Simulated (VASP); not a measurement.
Here is a VASP 6.6.1 calculation.

Contents of INCAR:

```
SYSTEM = AlAs
PREC = Accurate
ENCUT = 500
EDIFF = 1E-6
ISMEAR = 0
SIGMA = 0.05
LREAL = .FALSE.
LASPH = .TRUE.
NELM = 120
ALGO = Normal
ISIF = 2
LWAVE = .FALSE.
LCHARG = .TRUE.
GGA = PE
LELF = .TRUE.
LVHAR = .TRUE.
NBANDS = 11
GGA_COMPAT = .FALSE.
```

KPOINTS

```
regular mesh
0
G
  8 8 8
  0 0 0
```

POSCAR

```
AlAs
1.0
    0.0000000000      2.9115075758      2.9115075758
    2.9115075758      0.0000000000      2.9115075758
    2.9115075758      2.9115075758      0.0000000000
Al As
1 1
Direct
    0.0000000000      0.0000000000      0.0000000000
    0.7500000000      0.7500000000      0.7500000000
```

Potentials or basis: VASP PAW PBE potentials, release 64 (Al, As).

Command:

```console
$ cat potpaw_PBE.64/Al/POTCAR potpaw_PBE.64/As/POTCAR > POTCAR
$ mpirun -np 1 vasp_std > vasp.out
```

Q: Predict the pressure.

A: -2.8 GPa.

Q: Predict the band gap on the k mesh.

A: 1.40 eV.

A k mesh can miss the band edges.

The PBE single point behind this (2 atoms in its input) needed 9.7 s of wall time on one MPI rank of Intel Xeon 6975P-C (Granite Rapids). The host was shared, so the time is rough.
